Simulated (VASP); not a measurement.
# BN (Cm) in VASP: single point with PBE

Aim: the single point of BN with PBE.

Program: VASP 6.6.1. These are calculated values, not measurements. Logs are shortened: lines on timing, memory, paths and dates and some standing lists are left out, and cuts for length are marked.

## 1. The cell of the first run

It takes space group Cm (No. 8, monoclinic). The conventional cell has a = 4.425 Å, b = 2.555 Å, c = 12.865 Å, α = 90.00°, β = 99.90°, γ = 90.00°. Within 2.1 Å of B (site symmetry m) lie 5 N at 1.57 to 2.03 Å. Within 2.1 Å of B (site symmetry m) lie 4 N at 1.57 to 1.58 Å. Within 2.1 Å of B (site symmetry m) lie 4 N at 1.57 to 1.58 Å. B (site symmetry m) has 4 N at 1.57 to 1.58 Å within 2.1 Å. B (site symmetry m) has 4 N at 1.57 to 1.58 Å within 2.1 Å. B (site symmetry m) has 4 N at 1.57 to 1.58 Å within 2.1 Å. Within 2.1 Å of N (site symmetry m) lie 5 B at 1.57 to 2.03 Å. N (site symmetry m) has 4 B at 1.57 to 1.58 Å within 2.1 Å.

## 2. Single point, PBE (the part above a cut slid along it)

Contents of INCAR:

```
PREC     = Accurate       # precision mode
ENCUT    = 520            # plane-wave cutoff, eV
EDIFF    = 1E-6           # SCF threshold, eV
ISMEAR   = 0              # smearing method
SIGMA    = 0.05           # smearing width, eV
LREAL    = F              # projectors in reciprocal space
LASPH    = T              # aspherical terms in the spheres
NELM     = 60             # most SCF steps
ALGO     = Normal         # electronic algorithm
ISIF     = 2              # what is computed and relaxed
LWAVE    = F              # write WAVECAR
LCHARG   = T              # write CHGCAR
GGA      = PE             # functional
LELF     = T              # ELF
LVHAR    = T            
ISYM     = 0            
NBANDS   = 36             # bands
```

Contents of KPOINTS:

```
regular mesh
0
Gamma
  10 10 2
```

Contents of POSCAR:

```
BN
1.0
   -2.5545800960      0.0000000000      0.0000000000
   -1.2772900480     -2.2123312592      0.0000000000
   -1.2772900480      0.0000000000     12.6735436055
B N
6 6
Direct
    0.6354573576      0.6666666667      0.0624186182
    0.4687906909      0.6666666667      0.3957519516
    0.3021240242      0.6666666667      0.7290852849
   -0.1145426425      0.3333333333      0.8957519516
    0.2187906909      0.3333333333      0.2290852849
    0.0521240242      0.3333333333      0.5624186182
    0.1978926425      0.6666666667      0.9375480484
    0.5312259758      0.6666666667      0.2708813818
    0.3645593091      0.6666666667      0.6042147151
   -0.0521073575      0.3333333333      0.7708813818
    0.2812259758      0.3333333333      0.1042147151
    0.1145593091      0.3333333333      0.4375480484
```

Potentials or basis: VASP PAW PBE potentials, release 64 (B, N).

Started as:

```console
$ cat potpaw_PBE.64/B/POTCAR potpaw_PBE.64/N/POTCAR > POTCAR
$ mpirun -np 1 vasp_std > vasp.out
```

OUTCAR:

```text
PREC = Accurate
   ENCUT = 520
   EDIFF = 1E-6
   ISMEAR = 0
   LREAL = F
   LASPH = T
   NELM = 60
   ISIF = 2
   GGA = PE
   ISYM = 0

 ion  position               nearest neighbor table
   1  0.635  0.667  0.062-  11 1.57  11 1.57  11 1.57
   2  0.469  0.667  0.396-  12 1.57  12 1.57  12 1.57   8 1.58
   3  0.302  0.667  0.729-  10 1.57  10 1.57  10 1.57   9 1.58
   4  0.885  0.333  0.896-   7 1.57   7 1.57   7 1.57  10 1.58
   5  0.219  0.333  0.229-   8 1.57   8 1.57   8 1.57  11 1.58
   6  0.052  0.333  0.562-   9 1.57   9 1.57   9 1.57  12 1.58
   7  0.198  0.667  0.938-   4 1.57   4 1.57   4 1.57
   8  0.531  0.667  0.271-   5 1.57   5 1.57   5 1.57   2 1.58
   9  0.365  0.667  0.604-   6 1.57   6 1.57   6 1.57   3 1.58
  10  0.948  0.333  0.771-   3 1.57   3 1.57   3 1.57   4 1.58
  11  0.281  0.333  0.104-   1 1.57   1 1.57   1 1.57   5 1.58
  12  0.115  0.333  0.438-   2 1.57   2 1.57   2 1.57   6 1.58

IMPORTANT INFORMATION: All symmetrisations will be switched off!
NOSYMM: (Re-)initialisation of all symmetry stuff for point group C_1.

----------------------------------------------------------------------------------------

                                     Primitive cell

  volume of cell :      71.6255

  direct lattice vectors                    reciprocal lattice vectors
    -2.554580096  0.000000000  0.000000000    -0.391453766  0.226005937 -0.039452265
    -1.277290048 -2.212331259  0.000000000     0.000000000 -0.452011875  0.000000000
    -1.277290048  0.000000000 12.673543606     0.000000000  0.000000000  0.078904530

  length of vectors
     2.554580096  2.554580096 12.737746166     0.453730334  0.452011875  0.078904530

  position of ions in fractional coordinates (direct lattice)
     0.635457358  0.666666667  0.062418618
     0.468790691  0.666666667  0.395751952
     0.302124024  0.666666667  0.729085285
     0.885457358  0.333333333  0.895751952
     0.218790691  0.333333333  0.229085285
     0.052124024  0.333333333  0.562418618
     0.197892643  0.666666667  0.937548048
     0.531225976  0.666666667  0.270881382
     0.364559309  0.666666667  0.604214715
     0.947892643  0.333333333  0.770881382
     0.281225976  0.333333333  0.104214715
     0.114559309  0.333333333  0.437548048

  ion indices of the primitive-cell ions
   primitive index   ion index
                 1           1
                 2           2
                 3           3
                 4           4
                 5           5
                 6           6
                 7           7
                 8           8
                 9           9
                10          10
                11          11
                12          12

----------------------------------------------------------------------------------------

 KPOINTS: regular mesh

Automatic generation of k-mesh.
 Grid dimensions read from file:
 generate k-points for:   10   10    2

 Generating k-lattice:

  Cartesian coordinates                     Fractional coordinates (reciprocal lattice)
    -0.039145377  0.022600594 -0.003945226     0.100000000  0.000000000  0.000000000
     0.000000000 -0.045201187  0.000000000     0.000000000  0.100000000  0.000000000
     0.000000000  0.000000000  0.039452265     0.000000000  0.000000000  0.500000000

  Length of vectors
     0.045373033  0.045201187  0.039452265

  Shift w.r.t. Gamma in fractional coordinates (k-lattice)
     0.000000000  0.000000000  0.000000000

 -----------------------------------------------------------------------------
|                                                                             |
|           W    W    AA    RRRRR   N    N  II  N    N   GGGG   !!!           |
|           W    W   A  A   R    R  NN   N  II  NN   N  G    G  !!!           |
|           W    W  A    A  R    R  N N  N  II  N N  N  G       !!!           |
|           W WW W  AAAAAA  RRRRR   N  N N  II  N  N N  G  GGG   !            |
|           WW  WW  A    A  R   R   N   NN  II  N   NN  G    G                |
|           W    W  A    A  R    R  N    N  II  N    N   GGGG   !!!           |
|                                                                             |
|     Your reciprocal lattice and k-lattice belong to different lattice       |
|     classes:                                                                |
|                                                                             |
|        The reciprocal lattice is body-centered orthorhombic,                |
|        whereas your k-lattice is base-centered monoclinic.                  |
|                                                                             |
|     Results are often still useful ...                                      |
|                                                                             |
 -----------------------------------------------------------------------------

 WARNING: IBZKPT: internal override: KBLOWUP is changed to .FALSE.
      ... skipping the blow-up phase ...

 Subroutine IBZKPT returns following result:
 ===========================================

 Found    104 irreducible k-points:

 Following reciprocal coordinates:
            Coordinates               Weight
  0.000000  0.000000  0.000000      1.000000
  0.100000  0.000000 -0.000000      2.000000
  0.200000  0.000000 -0.000000      2.000000
  0.300000  0.000000  0.000000      2.000000
  0.400000  0.000000 -0.000000      2.000000
  0.500000  0.000000  0.000000      1.000000
[... 16 lines left out ...]
 -0.400000  0.200000  0.000000      2.000000
 -0.300000  0.200000 -0.000000      2.000000
 [... further k-points ...]
   k-points           NKPTS =    104   k-points in BZ     NKDIM =    104   number of bands    NBANDS=     36
   number of dos      NEDOS =    301   number of ions     NIONS =     12
   total plane-waves  NPLWV =  38400
   dimension x,y,z NGX =    20 NGY =   20 NGZ =   96
   dimension x,y,z NGXF=    40 NGYF=   40 NGZF=  192
   ions per type =               6   6
   NGX,Y,Z   is equivalent  to a cutoff of  13.02, 13.02, 12.53 a.u.
   NGXF,Y,Z  is equivalent  to a cutoff of  26.03, 26.03, 25.06 a.u.
 SYSTEM =  unknown system
   PREC   = accura    normal or accurate (medium, high low for compatibility)
   ISTART =      0    job   : 0-new  1-cont  2-samecut
   ICHARG =      2    charge: 1-file 2-atom 10-const
   ISPIN  =      1    spin polarized calculation?
   LNONCOLLINEAR =      F non collinear calculations
   LSORBIT =      F    spin-orbit coupling
   LASPH  =      T    aspherical Exc in radial PAW
   ENCUT  =  520.0 eV  38.22 Ry    6.18 a.u.   4.75  4.75 23.68*2*pi/ulx,y,z
   NELM   =     60;   NELMIN=  2; NELMDL= -5     # of ELM steps
   EDIFF  = 0.1E-05   stopping-criterion for ELM
   LREAL  =      F    real-space projection
   EDIFFG = 0.1E-04   stopping-criterion for IOM
   NSW    =      0    number of steps for IOM
   IBRION =     -1    ionic relax: 0-MD 1-quasi-New 2-CG
   NFREE  =      0    steps in history (QN), initial steepest desc. (CG)
   ISIF   =      2    stress and relaxation
   ISYM   =      0    0-nonsym 1-usesym 2-fastsym
   POTIM  = 0.5000    time-step for ionic-motion
   TEBEG  =    0.0;   TEEND  =   0.0 temperature during run
   PSTRESS=    0.0 pullay stress
   NELECT =      48.0000    total number of electrons
   NUPDOWN=      -1.0000    fix difference up-down
   EMIN   =  10.00;   EMAX   =-10.00  energy-range for DOS
   EFERMI =   0.00;   METHOD = LEGACY
   ISMEAR =     0;   SIGMA  =   0.05  broadening in eV -4-tet -1-fermi 0-gaus
   EFERMI_NEDOS =   21; number of points for ismear=-14 and -15
   IALGO  =     38    algorithm
   IMIX   =      4    mixing-type and parameters
     AMIX     =   0.40;   BMIX     =  1.00
     AMIX_MAG =   1.60;   BMIX_MAG =  1.00
  volume/ion in A,a.u.               =       5.97        40.28
  Fermi-wavevector in a.u.,A,eV,Ry     =   1.432625  2.707270 27.924811  2.052416
  Thomas-Fermi vector in A             =   2.552232
   LORBIT       =      0    0 simple, 1 ext, 2 COOP (PROOUT), +10 PAW based schemes
   GGA     = PE    functional components
   LHFCALC =     F    Hartree Fock is set to
   AEXX    =    0.0000 exact exchange contribution
   IVDW    =     0    specifies the selected vdW correction
   LEPSILON=     F    determine dielectric tensor
   LRPA    =     F    only Hartree local field effects (RPA)
 non-spin polarized calculation
 Gauss-broadening in eV      SIGMA  =   0.05
  energy-cutoff  :      520.00
  volume of cell :       71.63
 maximum number of plane-waves:      1952
   NGX =  9   NGY =  9   NGZ = 47

 number of electron      47.9999995 magnetization

 Free energy of the ion-electron system (eV)
  ---------------------------------------------------
  ext. energy  EPLUGINS =         0.00000000
  ---------------------------------------------------
  free energy    TOTEN  =      -101.74674088 eV

  energy without entropy =     -101.74674088  energy(sigma->0) =     -101.74674088

 E-fermi :   8.0303     XC(G=0): -12.7947

 val. band max:        7.7520015134   @ k =   0.0000   0.0000   0.0000
 cond. band min:      10.4113928443   @ k =   0.5000   0.5000   0.5000
 fundamental gap:      2.6593913308
 Fermi energy:         8.0303427033

 k-point     1 :       0.0000    0.0000    0.0000
  band No.  band energies     occupation
      1     -12.9241      2.00000
      2     -12.2294      2.00000
      3     -12.0222      2.00000
      4     -10.4110      2.00000
      5     -10.2097      2.00000
      6      -8.6121      2.00000
[... 28 lines left out ...]
     35      17.1326      0.00000
     36      17.2089      0.00000

 k-point     2 :       0.1000    0.0000   -0.0000
  band No.  band energies     occupation
      1     -12.7086      2.00000
      2     -12.0322      2.00000
      3     -11.7922      2.00000
      4     -10.2607      2.00000
      5      -9.9676      2.00000
      6      -8.4478      2.00000
[... 28 lines left out ...]
     35      17.5759      0.00000
     36      17.6190      0.00000

 k-point     3 :       0.2000    0.0000   -0.0000
  band No.  band energies     occupation
      1     -12.0738      2.00000
      2     -11.4405      2.00000
      3     -11.1287      2.00000
      4      -9.7714      2.00000
      5      -9.3220      2.00000
      6      -7.9824      2.00000
[... 28 lines left out ...]
     35      18.4352      0.00000
     36      18.7123      0.00000
[... 742 lines left out ...]
 k-point    23 :      -0.4000    0.2000    0.0000
  band No.  band energies     occupation
      1      -8.5970      2.00000
      2      -8.1272      2.00000
      3      -7.8523      2.00000
      4      -7.5124      2.00000
      5      -7.2443      2.00000
      6      -6.5776      2.00000
[... 28 lines left out ...]
     35      19.3000      0.00000
     36      19.7487      0.00000

 k-point    24 :      -0.3000    0.2000   -0.0000
  band No.  band energies     occupation
      1      -9.3280      2.00000
      2      -8.7973      2.00000
      3      -8.4975      2.00000
      4      -7.7061      2.00000
      5      -7.3745      2.00000
      6      -6.6672      2.00000
[... 28 lines left out ...]
     35      19.3697      0.00000
     36      19.8979      0.00000

 [... further k-points ...]

------------------------ aborting loop because EDIFF is reached ----------------------------------------

  FORCE on cell =-STRESS in cart. coord.  units (eV):
  Direction    XX          YY          ZZ          XY          YZ          ZX
  --------------------------------------------------------------------------------------
  -------------------------------------------------------------------------------------
  Total       -4.6665215      0.9082911      5.7179379     -0.0000038      3.4153888      0.0000388
  in kB     -104.3845231     20.3173890    127.9034533     -0.0000840     76.3981755      0.0008690
  external PRESSURE =      14.6121064 kB  Pullay stress =       0.0000000 kB

 VOLUME and BASIS-vectors are now :
 -----------------------------------------------------------------------------
  energy-cutoff  :      520.00
  volume of cell :       71.63
      direct lattice vectors                 reciprocal lattice vectors
    -2.554580096  0.000000000  0.000000000    -0.391453766  0.226005937 -0.039452265
    -1.277290048 -2.212331259  0.000000000     0.000000000 -0.452011875  0.000000000
    -1.277290048  0.000000000 12.673543606     0.000000000  0.000000000  0.078904530

 POSITION                                       TOTAL-FORCE (eV/Angst)
 -----------------------------------------------------------------------------------
     -2.55458     -1.47489      0.79107         0.000006     -0.213294      1.063457
     -2.55458     -1.47489      5.01558         0.000004      0.024074      0.181312
     -2.55458     -1.47489      9.24009         0.000006     -0.005652      0.209365
     -3.83187     -0.73744     11.35235         0.000008      0.720897     -0.005426
     -1.27729     -0.73744      2.90332         0.000002      0.315455      0.369526
     -1.27729     -0.73744      7.12784         0.000009     -0.000333      0.177433
     -2.55458     -1.47489     11.88206         0.000064     -1.871748     -1.965959
     -2.55458     -1.47489      3.43303        -0.000030      0.053230     -0.158698
     -2.55458     -1.47489      7.65754        -0.000053     -0.002350     -0.188291
     -3.83187     -0.73744      9.76980        -0.000030     -0.116545     -0.444979
     -1.27729     -0.73744      1.32077        -0.000055      1.093667      0.941552
     -1.27729     -0.73744      5.54528         0.000070      0.002599     -0.179291
 -----------------------------------------------------------------------------------
    total drift:                               -0.000019      0.000014     -0.000158

  FREE ENERGIE OF THE ION-ELECTRON SYSTEM (eV)
  ---------------------------------------------------
  free  energy   TOTEN  =      -101.7467408782 eV

  energy  without entropy=     -101.7467408782  energy(sigma->0) =     -101.74674088
```

Wall time 3.9 min (1 thread of Intel Xeon Platinum 8488C (Sapphire Rapids), shared host); peak memory 0.3 GiB.

What came out:

| Item | Value |
| --- | --- |
| Free energy | -101.7467 eV |
| Pressure | 1.5 GPa |
| Largest force | 2.714 eV/Å |
| Band gap on the k mesh | 2.66 eV (least direct gap 3.51 eV) |

Forces in eV/Å, atoms in the order of the input:
```
B    0.000 -0.213  1.063
B    0.000  0.024  0.181
B    0.000 -0.006  0.209
B    0.000  0.721 -0.005
B    0.000  0.315  0.370
B    0.000  0.000  0.177
N    0.000 -1.872 -1.966
N    0.000  0.053 -0.159
N    0.000 -0.002 -0.188
N    0.000 -0.117 -0.445
N    0.000  1.094  0.942
N    0.000  0.003 -0.179
```

Levels at points of the mesh, in eV from the valence-band top:
| k point | band 20 | band 21 | band 22 | band 23 | band 24 | band 25 | band 26 | band 27 | band 28 | band 29 |
| --- | --- | --- | --- | --- | --- | --- | --- | --- | --- | --- |
| (0.00, 0.00, 0.00) | -0.72 | -0.60 | -0.26 | -0.20 | 0.00 | 6.61 | 7.79 | 7.91 | 8.36 | 8.45 |
| (0.50, 0.00, 0.00) | -3.81 | -3.67 | -3.07 | -2.45 | -0.85 | 2.66 | 6.14 | 6.37 | 6.65 | 6.96 |
| (0.00, 0.50, 0.00) | -3.96 | -3.49 | -2.80 | -2.48 | -2.45 | 4.32 | 6.13 | 6.34 | 6.46 | 6.68 |
| (0.50, 0.50, 0.00) | -3.83 | -3.70 | -3.10 | -2.44 | -0.90 | 2.70 | 6.16 | 6.44 | 6.65 | 6.91 |
| (0.00, 0.00, 0.50) | -0.83 | -0.73 | -0.55 | -0.20 | -0.18 | 6.66 | 7.82 | 7.85 | 8.39 | 8.61 |
| (0.50, 0.00, 0.50) | -3.83 | -3.70 | -3.10 | -2.44 | -0.90 | 2.70 | 6.16 | 6.44 | 6.65 | 6.91 |
| (0.00, 0.50, 0.50) | -3.73 | -3.39 | -3.21 | -2.61 | -2.33 | 4.34 | 6.15 | 6.34 | 6.56 | 6.89 |
| (0.50, 0.50, 0.50) | -3.81 | -3.67 | -3.07 | -2.45 | -0.85 | 2.66 | 6.14 | 6.37 | 6.65 | 6.96 |

Caveat: the cell differs from its parent crystal (the part above a cut slid along it); the stress differs along the axes, from -10 to 13 GPa; forces of over 1 eV/Å act on the atoms, so gaps and moduli don't describe the material at rest. A k mesh can miss the band edges.
